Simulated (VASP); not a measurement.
# CoSi (P2_13) in VASP: a series of runs, part 2 of 2

VASP 6.6.1.

**3. Relaxation of cell and atoms, LDA**

File INCAR:

```
SYSTEM = CoSi
PREC     = Accurate       ! precision mode
ENCUT    = 600            ! plane-wave cutoff, eV
EDIFF    = 1E-7           ! SCF threshold, eV
ISMEAR   = 0              ! smearing method
SIGMA    = 0.1            ! smearing width, eV
LREAL    = .False.        ! projectors in reciprocal space
LASPH    = .True.         ! aspherical terms in the spheres
NELM     = 80             ! most SCF steps
ALGO     = Normal         ! electronic algorithm
ISIF     = 3              ! what is computed and relaxed
LWAVE    = .False.        ! write WAVECAR
LCHARG   = .False.        ! write CHGCAR
GGA      = CA             ! functional
IBRION   = 2              ! ionic algorithm
NSW      = 100            ! ionic steps
EDIFFG   = -0.005         ! ionic threshold
```

File KPOINTS:

```
regular mesh
0
Gamma
  8 8 8
  0 0 0
```

File POSCAR:

```
CoSi
1.0
    4.3499331839      0.0000000000      0.0000000000
    0.0000000000      4.3499331839      0.0000000000
    0.0000000000      0.0000000000      4.3499331839
Co Si
4 4
Direct
    0.1449065114      0.1449065114      0.1449065114
    0.3550934886      0.8550934886      0.6449065114
    0.6449065114      0.3550934886      0.8550934886
    0.8550934886      0.6449065114      0.3550934886
    0.8428991525      0.8428991525      0.8428991525
    0.6571008475      0.1571008475      0.3428991525
    0.3428991525      0.6571008475      0.1571008475
    0.1571008475      0.3428991525      0.6571008475
```

Potentials or basis: VASP PAW LDA potentials, release 64 (Co, Si).

Launch:

```console
$ cat potpaw_LDA.64/Co/POTCAR potpaw_LDA.64/Si/POTCAR > POTCAR
$ mpirun -np 1 vasp_std > vasp.out
```

OUTCAR:

```text
SYSTEM = CoSi
   PREC = Accurate
   ENCUT = 600
   EDIFF = 1E-7
   ISMEAR = 0
   LREAL = .False.
   LASPH = .True.
   NELM = 80
   ISIF = 3
   GGA = CA
   IBRION = 2
   NSW = 100
   EDIFFG = -0.005

 ion  position               nearest neighbor table
   1  0.145  0.145  0.145-   5 2.28   6 2.29   7 2.29   8 2.29   7 2.39   8 2.39   6 2.39   3 2.68
                             4 2.68   2 2.68   2 2.68   4 2.68   3 2.68
   2  0.355  0.855  0.645-   6 2.28   5 2.29   7 2.29   8 2.29   7 2.39   8 2.39   5 2.39   1 2.68
                             1 2.68   3 2.68   3 2.68   4 2.68   4 2.68
   3  0.645  0.355  0.855-   7 2.28   6 2.29   5 2.29   8 2.29   8 2.39   6 2.39   5 2.39   1 2.68
                             4 2.68   2 2.68   2 2.68   4 2.68   1 2.68
   4  0.855  0.645  0.355-   8 2.28   6 2.29   7 2.29   5 2.29   6 2.39   5 2.39   7 2.39   1 2.68
                             3 2.68   2 2.68   1 2.68   2 2.68   3 2.68
   5  0.843  0.843  0.843-   1 2.28   2 2.29   3 2.29   4 2.29   3 2.39   4 2.39   2 2.39   6 2.69
                             7 2.69   8 2.69   6 2.69   8 2.69   7 2.69
[... 426 lines left out ...]

 val. band max:       12.8096175181   @ k =   0.0000   0.0000   0.0000
 cond. band min:      12.9558530948   @ k =   0.3750   0.3750   0.3750
 fundamental gap:      0.1462355767
 Fermi energy:        12.8246997090

 k-point     1 :       0.0000    0.0000    0.0000
  band No.  band energies     occupation
      1      -1.2318      2.00000
      2       4.4282      2.00000
      3       4.4282      2.00000
      4       4.4282      2.00000
      5       7.1195      2.00000
      6       7.1195      2.00000
[... 805 lines left out ...]
     30      14.9772      0.00000
     31      15.8845      0.00000

 [... further k-points ...]

------------------------ aborting loop because EDIFF is reached ----------------------------------------

  FORCE on cell =-STRESS in cart. coord.  units (eV):
  Direction    XX          YY          ZZ          XY          YZ          ZX
  --------------------------------------------------------------------------------------
  -------------------------------------------------------------------------------------
  Total        0.0062396      0.0062396      0.0062396      0.0000000     -0.0000000      0.0000000
  in kB        0.1212536      0.1212536      0.1212536      0.0000000     -0.0000000      0.0000000
  external PRESSURE =       0.1212536 kB  Pullay stress =       0.0000000 kB
[... 23 lines left out ...]
  FREE ENERGIE OF THE ION-ELECTRON SYSTEM (eV)
  ---------------------------------------------------
  free  energy   TOTEN  =       -62.6453604621 eV

  energy  without entropy=      -62.6392235501  energy(sigma->0) =      -62.64229201

 reached required accuracy - stopping structural energy minimisation
```

CONTCAR:

```text
CoSi
   1.00000000000000
     4.3523486953228048   -0.0000000000000000   -0.0000000000000000
    -0.0000000000000000    4.3523486953228048    0.0000000000000000
     0.0000000000000000    0.0000000000000000    4.3523486953228048
  Co              Si
     4     4
Direct
     0.1457691408223865    0.1457691408223865    0.1457691408223865
     0.3542308591776134    0.8542308591776135    0.6457691408223865
     0.6457691408223865    0.3542308591776134    0.8542308591776135
     0.8542308591776135    0.6457691408223865    0.3542308591776134
     0.8431450691587699    0.8431450691587699    0.8431450691587699
     0.6568549308412301    0.1568549308412302    0.3431450691587699
     0.3431450691587699    0.6568549308412301    0.1568549308412302
     0.1568549308412302    0.3431450691587699    0.6568549308412301

  0.00000000E+00  0.00000000E+00  0.00000000E+00
  0.00000000E+00  0.00000000E+00  0.00000000E+00
  0.00000000E+00  0.00000000E+00  0.00000000E+00
  0.00000000E+00  0.00000000E+00  0.00000000E+00
  0.00000000E+00  0.00000000E+00  0.00000000E+00
  0.00000000E+00  0.00000000E+00  0.00000000E+00
  0.00000000E+00  0.00000000E+00  0.00000000E+00
  0.00000000E+00  0.00000000E+00  0.00000000E+00
```

Wall time 5.2 min (1 thread of Intel Xeon Platinum 8488C (Sapphire Rapids), shared host); peak memory 0.25 GiB.

Results:

```yaml
Free_energy: -62.6454 eV
Relaxed_volume: 10.31 Å³/atom
Relaxed_cell: a = 4.352 Å, b = 4.352 Å, c = 4.352 Å, α = 90.00°, β = 90.00°, γ = 90.00°
Space_group_after_relaxing_to_0.1_Å: P2_13 (No. 198)
Energy_gained_by_relaxing: 0.1 meV/atom
Ionic_steps: 6
Pressure_after_relaxing: 0.0 GPa
Largest_force_after_relaxing: 0.004 eV/Å
Band_gap_on_the_k_mesh: zero (bands 26 and 27 overlap by 0.24 eV)
```

Forces on the atoms (eV/Å):
```
Co   0.000  0.000  0.000
Co   0.000  0.000  0.000
Co   0.000  0.000  0.000
Co   0.000  0.000  0.000
Si  -0.002 -0.002 -0.002
Si   0.002  0.002 -0.002
Si  -0.002  0.002  0.002
Si   0.002 -0.002  0.002
```

The path:
```csv
step,energy change (eV),largest force (eV/Å),pressure (GPa),volume (Å³)
1,0.0000,0.0630,0.59,82.31
2,-0.0001,0.0230,-0.93,82.76
3,-0.0006,0.0422,-0.19,82.54
4,-0.0010,0.0225,-0.10,82.50
5,-0.0011,0.0053,0.02,82.44
6,-0.0011,0.0038,0.01,82.45
```

Final structure:
```
Co Si
1.0
     4.35235    0.00000    0.00000
     0.00000    4.35235    0.00000
     0.00000    0.00000    4.35235
Co Si
4 4
Direct
  0.14577 0.14577 0.14577
  0.35423 0.85423 0.64577
  0.64577 0.35423 0.85423
  0.85423 0.64577 0.35423
  0.84315 0.84315 0.84315
  0.65685 0.15685 0.34315
  0.34315 0.65685 0.15685
  0.15685 0.34315 0.65685
```

Caveat: the run has no spin polarisation.
